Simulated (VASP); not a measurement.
# Si (C2/m) in VASP: notebook

Runs on Si. Level: PBE. Tasks: single point.

Program: VASP 6.6.1. These are calculated values, not measurements. Logs are shortened: lines on timing, memory, paths and dates and some standing lists are left out, and cuts for length are marked.

## Step 1: The cell of the first run

Symmetry: C2/m, No. 12, monoclinic system. The conventional cell has a = 6.699 Å, b = 3.868 Å, c = 10.049 Å, α = 90.00°, β = 109.47°, γ = 90.00°. Si (site symmetry m) has 4 Si at 2.37 Å within 3.1 Å. Si (site symmetry m) has 4 Si at 2.37 Å within 3.1 Å. Within 3.1 Å of Si (site symmetry m) lie 5 Si at 2.37 to 3.06 Å.

## Step 2: Single point, PBE (the part above a cut slid along it)

The input, INCAR:

```
SYSTEM = Si
PREC = Accurate
ENCUT = 520
EDIFF = 1E-6
ISMEAR = 0
SIGMA = 0.05
LREAL = .FALSE.
LASPH = .TRUE.
NELM = 100
ALGO = Normal
ISIF = 2
LWAVE = .FALSE.
LCHARG = .TRUE.
GGA = PE
LELF = .TRUE.
LVHAR = .TRUE.
ISYM = 0
NBANDS = 21
```

The input, KPOINTS:

```
regular mesh
0
G
  8 8 3
  0 0 0
```

The input, POSCAR:

```
Si
1.0
    2.7348811930     -2.7348811930      0.0000000000
    2.7348811930      0.0000000000     -2.7348811930
    6.8372029826      5.4697623861      4.1023217896
Si
6
Direct
    0.6666666667      0.3958500000      0.5416333333
    1.0000000000     -0.1041500000      0.2083000000
    0.3333333333     -0.1041500000      0.8749666667
    0.6666666667      0.2708500000      0.7916333333
    1.0000000000      0.7708500000      0.4583000000
    0.3333333333      0.2708500000      0.1249666667
```

Potentials or basis: VASP PAW PBE potentials, release 64 (Si).

Launch:

```bash
> cat potpaw_PBE.64/Si/POTCAR > POTCAR
> mpirun -np 1 vasp_std > vasp.out
```

OUTCAR:

```text
SYSTEM = Si
   PREC = Accurate
   ENCUT = 520
   EDIFF = 1E-6
   ISMEAR = 0
   LREAL = .FALSE.
   LASPH = .TRUE.
   NELM = 100
   ISIF = 2
   GGA = PE
   ISYM = 0

 ion  position               nearest neighbor table
   1  0.667  0.396  0.542-   5 2.37   5 2.37   5 2.37   4 2.37
   2  0.000  0.896  0.208-   6 2.37   6 2.37   6 2.37   5 2.37
   3  0.333  0.896  0.875-   4 2.37   4 2.37   4 2.37   6 3.06   6 3.06
   4  0.667  0.271  0.792-   3 2.37   1 2.37   3 2.37   3 2.37
   5  0.000  0.771  0.458-   1 2.37   1 2.37   1 2.37   2 2.37
   6  0.333  0.271  0.125-   2 2.37   2 2.37   2 2.37   3 3.06   3 3.06

IMPORTANT INFORMATION: All symmetrisations will be switched off!
NOSYMM: (Re-)initialisation of all symmetry stuff for point group C_1.

----------------------------------------------------------------------------------------

                                     Primitive cell

  volume of cell :     122.7345

  direct lattice vectors                    reciprocal lattice vectors
     2.734881193 -2.734881193  0.000000000     0.121882199 -0.243764398  0.121882199
     2.734881193  0.000000000 -2.734881193     0.091411649  0.091411649 -0.274234947
     6.837202983  5.469762386  4.102321790     0.060941099  0.060941099  0.060941099

  length of vectors
     3.867706075  3.867706075  9.669265187     0.298549196  0.303178142  0.105553080

  position of ions in fractional coordinates (direct lattice)
     0.666666667  0.395850000  0.541633333
     0.000000000  0.895850000  0.208300000
     0.333333333  0.895850000  0.874966667
     0.666666667  0.270850000  0.791633333
     0.000000000  0.770850000  0.458300000
     0.333333333  0.270850000  0.124966667

  ion indices of the primitive-cell ions
   primitive index   ion index
                 1           1
                 2           2
                 3           3
                 4           4
                 5           5
                 6           6

----------------------------------------------------------------------------------------

 KPOINTS: regular mesh

Automatic generation of k-mesh.
 Grid dimensions read from file:
 generate k-points for:    8    8    3

 Generating k-lattice:

  Cartesian coordinates                     Fractional coordinates (reciprocal lattice)
     0.015235275 -0.030470550  0.015235275     0.125000000  0.000000000  0.000000000
     0.011426456  0.011426456 -0.034279368     0.000000000  0.125000000 -0.000000000
     0.020313700  0.020313700  0.020313700     0.000000000  0.000000000  0.333333333

  Length of vectors
     0.037318649  0.037897268  0.035184360

  Shift w.r.t. Gamma in fractional coordinates (k-lattice)
     0.000000000  0.000000000  0.000000000

 -----------------------------------------------------------------------------
|                                                                             |
|           W    W    AA    RRRRR   N    N  II  N    N   GGGG   !!!           |
|           W    W   A  A   R    R  NN   N  II  NN   N  G    G  !!!           |
|           W    W  A    A  R    R  N N  N  II  N N  N  G       !!!           |
|           W WW W  AAAAAA  RRRRR   N  N N  II  N  N N  G  GGG   !            |
|           WW  WW  A    A  R   R   N   NN  II  N   NN  G    G                |
|           W    W  A    A  R    R  N    N  II  N    N   GGGG   !!!           |
|                                                                             |
|     Your reciprocal lattice and k-lattice belong to different lattice       |
|     classes:                                                                |
|                                                                             |
|        The reciprocal lattice is body-centered orthorhombic,                |
|        whereas your k-lattice is base-centered monoclinic.                  |
|                                                                             |
|     Results are often still useful ...                                      |
|                                                                             |
 -----------------------------------------------------------------------------

 WARNING: IBZKPT: internal override: KBLOWUP is changed to .FALSE.
      ... skipping the blow-up phase ...

 Subroutine IBZKPT returns following result:
 ===========================================

 Found     98 irreducible k-points:

 Following reciprocal coordinates:
            Coordinates               Weight
  0.000000  0.000000  0.000000      1.000000
  0.125000  0.000000 -0.000000      2.000000
  0.250000  0.000000 -0.000000      2.000000
  0.375000  0.000000 -0.000000      2.000000
  0.500000  0.000000 -0.000000      1.000000
  0.000000  0.125000 -0.000000      2.000000
[... 16 lines left out ...]
  0.125000  0.375000 -0.000000      2.000000
  0.250000  0.375000 -0.000000      2.000000
 [... further k-points ...]
   k-points           NKPTS =     98   k-points in BZ     NKDIM =     98   number of bands    NBANDS=     21
   number of dos      NEDOS =    301   number of ions     NIONS =      6
   total plane-waves  NPLWV =  64800
   dimension x,y,z NGX =    30 NGY =   30 NGZ =   72
   dimension x,y,z NGXF=    60 NGYF=   60 NGZF=  144
   ions per type =               6
   NGX,Y,Z   is equivalent  to a cutoff of  12.89, 12.89, 12.38 a.u.
   NGXF,Y,Z  is equivalent  to a cutoff of  25.79, 25.79, 24.76 a.u.
 SYSTEM =  Si
   PREC   = accura    normal or accurate (medium, high low for compatibility)
   ISTART =      0    job   : 0-new  1-cont  2-samecut
   ICHARG =      2    charge: 1-file 2-atom 10-const
   ISPIN  =      1    spin polarized calculation?
   LNONCOLLINEAR =      F non collinear calculations
   LSORBIT =      F    spin-orbit coupling
   LASPH  =      T    aspherical Exc in radial PAW
   ENCUT  =  520.0 eV  38.22 Ry    6.18 a.u.   7.19  7.19 17.98*2*pi/ulx,y,z
   NELM   =    100;   NELMIN=  2; NELMDL= -5     # of ELM steps
   EDIFF  = 0.1E-05   stopping-criterion for ELM
   LREAL  =      F    real-space projection
   EDIFFG = 0.1E-04   stopping-criterion for IOM
   NSW    =      0    number of steps for IOM
   IBRION =     -1    ionic relax: 0-MD 1-quasi-New 2-CG
   NFREE  =      0    steps in history (QN), initial steepest desc. (CG)
   ISIF   =      2    stress and relaxation
   ISYM   =      0    0-nonsym 1-usesym 2-fastsym
   POTIM  = 0.5000    time-step for ionic-motion
   TEBEG  =    0.0;   TEEND  =   0.0 temperature during run
   PSTRESS=    0.0 pullay stress
   NELECT =      24.0000    total number of electrons
   NUPDOWN=      -1.0000    fix difference up-down
   EMIN   =  10.00;   EMAX   =-10.00  energy-range for DOS
   EFERMI =   0.00;   METHOD = LEGACY
   ISMEAR =     0;   SIGMA  =   0.05  broadening in eV -4-tet -1-fermi 0-gaus
   EFERMI_NEDOS =   21; number of points for ismear=-14 and -15
   IALGO  =     38    algorithm
   IMIX   =      4    mixing-type and parameters
     AMIX     =   0.40;   BMIX     =  1.00
     AMIX_MAG =   1.60;   BMIX_MAG =  1.00
  volume/ion in A,a.u.               =      20.46       138.04
  Fermi-wavevector in a.u.,A,eV,Ry     =   0.950218  1.795651 12.284882  0.902913
  Thomas-Fermi vector in A             =   2.078574
   LORBIT       =      0    0 simple, 1 ext, 2 COOP (PROOUT), +10 PAW based schemes
   GGA     = PE    functional components
   LHFCALC =     F    Hartree Fock is set to
   AEXX    =    0.0000 exact exchange contribution
   IVDW    =     0    specifies the selected vdW correction
   LEPSILON=     F    determine dielectric tensor
   LRPA    =     F    only Hartree local field effects (RPA)
 non-spin polarized calculation
 Gauss-broadening in eV      SIGMA  =   0.05
  energy-cutoff  :      520.00
  volume of cell :      122.73
 maximum number of plane-waves:      3335
 NGX is ok and might be reduce to    30

 number of electron      24.0000000 magnetization

 Free energy of the ion-electron system (eV)
  ---------------------------------------------------
  ext. energy  EPLUGINS =         0.00000000
  ---------------------------------------------------
  free energy    TOTEN  =       -31.25839625 eV

  energy without entropy =      -31.25680374  energy(sigma->0) =      -31.25759999

 E-fermi :   5.5424     XC(G=0):  -9.4040

 val. band max:        5.5147370282   @ k =  -0.2500   0.5000   0.3333
 cond. band min:       5.5563073812   @ k =   0.1250  -0.3750   0.3333
 fundamental gap:      0.0415703530
 Fermi energy:         5.5424404113

 k-point     1 :       0.0000    0.0000    0.0000
  band No.  band energies     occupation
      1      -6.1823      2.00000
      2      -4.9184      2.00000
      3      -4.7835      2.00000
      4       0.2885      2.00000
      5       0.7582      2.00000
      6       4.3911      2.00000
[... 13 lines left out ...]
     20       8.9482      0.00000
     21       9.0012      0.00000

 k-point     2 :       0.1250    0.0000   -0.0000
  band No.  band energies     occupation
      1      -6.0027      2.00000
      2      -4.7451      2.00000
      3      -4.6050      2.00000
      4       0.3296      2.00000
      5       0.8348      2.00000
      6       3.2090      2.00000
[... 13 lines left out ...]
     20       9.5688      0.00000
     21       9.5789      0.00000

 k-point     3 :       0.2500    0.0000   -0.0000
  band No.  band energies     occupation
      1      -5.4742      2.00000
      2      -4.2494      2.00000
      3      -4.0782      2.00000
      4       0.1078      2.00000
      5       0.5935      2.00000
      6       1.9765      2.00000
[... 13 lines left out ...]
     20      10.8727      0.00000
     21      11.1549      0.00000
[... 457 lines left out ...]
 k-point    23 :       0.1250    0.3750   -0.0000
  band No.  band energies     occupation
      1      -4.9020      2.00000
      2      -4.1000      2.00000
      3      -3.1926      2.00000
      4      -0.7900      2.00000
      5       0.4006      2.00000
      6       0.6601      2.00000
[... 13 lines left out ...]
     20      10.7419      0.00000
     21      11.0141      0.00000

 k-point    24 :       0.2500    0.3750   -0.0000
  band No.  band energies     occupation
      1      -4.9091      2.00000
      2      -4.0660      2.00000
      3      -3.2417      2.00000
      4      -0.6116      2.00000
      5      -0.0501      2.00000
      6       1.2103      2.00000
[... 13 lines left out ...]
     20      10.5761      0.00000
     21      10.7372      0.00000

 [... further k-points ...]

------------------------ aborting loop because EDIFF is reached ----------------------------------------

  FORCE on cell =-STRESS in cart. coord.  units (eV):
  Direction    XX          YY          ZZ          XY          YZ          ZX
  --------------------------------------------------------------------------------------
  -------------------------------------------------------------------------------------
  Total       -2.2771091      0.7537800     -2.3092591      0.6063740      0.5590271      0.5635805
  in kB      -29.7254052      9.8398511    -30.1450911      7.9156127      7.2975451      7.3569860
  external PRESSURE =     -16.6768817 kB  Pullay stress =       0.0000000 kB

 VOLUME and BASIS-vectors are now :
 -----------------------------------------------------------------------------
  energy-cutoff  :      520.00
  volume of cell :      122.73
      direct lattice vectors                 reciprocal lattice vectors
     2.734881193 -2.734881193  0.000000000     0.121882199 -0.243764398  0.121882199
     2.734881193  0.000000000 -2.734881193     0.091411649  0.091411649 -0.274234947
     6.837202983  5.469762386  4.102321790     0.060941099  0.060941099  0.060941099

 POSITION                                       TOTAL-FORCE (eV/Angst)
 -----------------------------------------------------------------------------------
      6.60911      1.13935      1.13935        -0.092174     -0.241414     -0.088566
      3.87423      1.13935     -1.59553        -0.107872      0.012976     -0.110176
      9.34400      3.87423      1.13935         0.216170      0.294487      0.219610
      7.97655      2.50679      2.50679         0.107872     -0.012976      0.110175
      5.24167      2.50679     -0.22809         0.092174      0.241415      0.088566
      2.50679     -0.22809     -0.22809        -0.216170     -0.294487     -0.219609
 -----------------------------------------------------------------------------------
    total drift:                               -0.000002     -0.000001     -0.000001

  FREE ENERGIE OF THE ION-ELECTRON SYSTEM (eV)
  ---------------------------------------------------
  free  energy   TOTEN  =       -31.2583962462 eV

  energy  without entropy=      -31.2568037402  energy(sigma->0) =      -31.25759999
```

Wall time 2.1 min (1 thread of Intel Xeon 6975P-C (Granite Rapids), shared host); peak memory 0.33 GiB.

Results:

```yaml
Free_energy: -31.2584 eV
Pressure: -1.7 GPa
Largest_force: 0.426 eV/Å
Band_gap_on_the_k_mesh: zero (bands 12 and 13 overlap by 1.15 eV)
```

Forces in eV/Å, atoms in the order of the input:
```
Si  -0.092 -0.241 -0.089
Si  -0.108  0.013 -0.110
Si   0.216  0.294  0.220
Si   0.108 -0.013  0.110
Si   0.092  0.241  0.089
Si  -0.216 -0.294 -0.220
```

Caveat: the cell differs from its parent crystal (the part above a cut slid along it).

## Step 3: Single point, PBE (the part above a cut slid along it)

The input, INCAR:

```
SYSTEM = Si
ALGO = Normal
EDIFF = 1E-6
ENCUT = 520
GGA = PE
ISIF = 2
ISMEAR = 0
ISYM = 0
LASPH = .True.
LCHARG = .False.
LREAL = .False.
LWAVE = .False.
NBANDS = 21
NELM = 80
PREC = Accurate
SIGMA = 0.05
```

The input, KPOINTS:

```
k-points
0
Gamma
  8 8 3
  0 0 0
```

The input, POSCAR:

```
Si
1.0
    2.7348811930     -2.7348811930      0.0000000000
    2.7348811930      0.0000000000     -2.7348811930
    7.7488300469      5.0139488539      3.6465082574
Si
6
Direct
    0.5763944444      0.3055777778      0.5416333333
    0.9652833333     -0.1388666667      0.2083000000
    0.1875055556     -0.2499777778      0.8749666667
    0.5347277778      0.1389111111      0.7916333333
    0.9236166667      0.6944666667      0.4583000000
    0.3125055556      0.2500222222      0.1249666667
```

Potentials or basis: VASP PAW PBE potentials, release 64 (Si).

Launch:

```bash
> cat potpaw_PBE.64/Si/POTCAR > POTCAR
> mpirun -np 1 vasp_std > vasp.out
```

Run time: 2.6 min. Hardware: 1 thread of Intel Xeon 6975P-C (Granite Rapids), shared host; peak memory 0.35 GiB.

The run converged. Its results:

* Free energy: -31.8349 eV
* Pressure: -1.1 GPa
* Largest force: 1.188 eV/Å
* Band gap on the k mesh: zero (bands 12 and 13 overlap by 0.36 eV)

Forces in eV/Å, atoms in the order of the input:
```
Si  -0.169 -0.162  0.134
Si  -0.044 -0.045  0.099
Si  -0.077 -0.074  1.183
Si   0.044  0.045 -0.099
Si   0.169  0.162 -0.134
Si   0.077  0.074 -1.183
```

Stress tensor (GPa, compression positive):
```
 1.96  2.21 -0.89
 2.21  1.93 -0.88
-0.89 -0.88 -7.09
```

Levels at points of the mesh, in eV from the Fermi level:
```csv
k point,band 10,band 11,band 12,band 13,band 14,band 15
"(0.00, 0.00, 0.00)",-0.67,-0.55,0.19,1.25,1.84,1.96
"(0.50, 0.00, 0.00)",-2.79,-1.87,-1.86,-0.18,0.66,1.14
"(0.00, 0.50, 0.00)",-2.80,-1.91,-1.53,0.11,0.69,0.85
"(0.50, 0.50, 0.00)",-2.53,-1.88,-0.59,0.57,0.87,1.08
```

Caveat: the cell differs from its parent crystal (the part above a cut slid along it); the stress differs along the axes, from -7 to 2 GPa; semilocal functionals underestimate gaps, and a narrow one can read as zero; forces of over 1 eV/Å act on the atoms, so gaps and moduli don't describe the material at rest.

(Continued in part 2 of 2.)

The gap in the log of VASP goes by the Fermi energy; the results here count the filled bands.